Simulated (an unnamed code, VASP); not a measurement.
This is a calculation of As for VASP 6.6.1.

INCAR

```
PREC = Accurate
ENCUT = 510
EDIFF = 1E-6
ISMEAR = -1
SIGMA = 0.05
LREAL = False
LASPH = True
NELM = 120
ALGO = Normal
ISIF = 2
LWAVE = False
LCHARG = True
GGA = PE
LELF = True
LVHAR = True
NBANDS = 38
GGA_COMPAT = False
```

The input KPOINTS:

```
Automatic mesh
0
Gamma
  8 8 6
```

File POSCAR:

```
As
1.0
    1.8370864449     -5.5364249026      0.0000000000
    1.8370864449      5.5364249026      0.0000000000
    0.0000000000      0.0000000000      4.4996035117
As
4
Direct
    0.3900000000      0.6100000000      0.5600000000
    0.8900000000      0.1100000000      0.9400000000
    0.6100000000      0.3900000000      0.4400000000
    0.1100000000      0.8900000000      0.0600000000
```

Potentials or basis: VASP PAW PBE potentials, release 64 (As_d).

Launch:

```bash
$ cat potpaw_PBE.64/As_d/POTCAR > POTCAR
$ mpirun -np 1 vasp_std > vasp.out
```

Translate it to the unnamed code. Potentials there: unnamed-code PAW.

As run (the cutoff follows the program's own potentials):

input.yaml

```yaml
crystal:
  lattice:
    - [1.8370864449, -5.5364249026, 0.0]
    - [1.8370864449, 5.5364249026, 0.0]
    - [0.0, 0.0, 4.4996035117]
  atoms:
    - { symbol: As, position: [0.39, 0.61, 0.56] }
    - { symbol: As, position: [0.89, 0.11, 0.94] }
    - { symbol: As, position: [0.61, 0.39, 0.44] }
    - { symbol: As, position: [0.11, 0.89, 0.06] }
hamiltonian:
  xc: pbe
  pseudopotentials: { kind: paw }
kpoints:
  mp_grid: { grid: [8, 8, 6] }
scf:
  occupations: { method: fermi_dirac, width: 0.05 }
output:
  forces: true
  stress: true
  eigenvalues: true
```

Potentials or basis: unnamed-code PAW.

Command:

```sh
$ dft run input.yaml --threads 2 --pin off --max-ram 5120MiB --backend cpu --events-out ev --progress --plain --runs-dir out
```

Both were run:

|  | VASP | unnamed code | unnamed code less VASP |
| --- | --- | --- | --- |
| gap on the k mesh at the Fermi level (eV) | 0.10 | 0.11 | +0.005 |
| least direct gap on the mesh (eV) | 0.18 | 0.18 | +0.003 |
| pressure (GPa) | 1.7 | 1.6 | -0.14 |
| traceless stress, the component that is largest in VASP (GPa) | 0.80 | 0.81 | +0.015 |
| rms of the force components (eV/Å) | 0.079 | 0.083 | +0.0047 |

Atom by atom the forces differ by 0.007 eV/Å (rms over components).

How long it took:

|  | VASP | unnamed code |
| --- | --- | --- |
| wall time | not given | 8.9 s |
| run on | 1 core | 2 threads |
| processor | AMD EPYC 7571 | Intel Xeon at 2.7 GHz |
| launch command | `mpirun -np 1 vasp_std > vasp.out` | `dft run input.yaml --threads 2 --pin off --max-ram 5120MiB --backend cpu --events-out ev --progress --plain --runs-dir out` |

Each time is that of a single run on a host shared with other jobs, which can slow it. A time includes anything else that the run computed. The unnamed code was a development build.
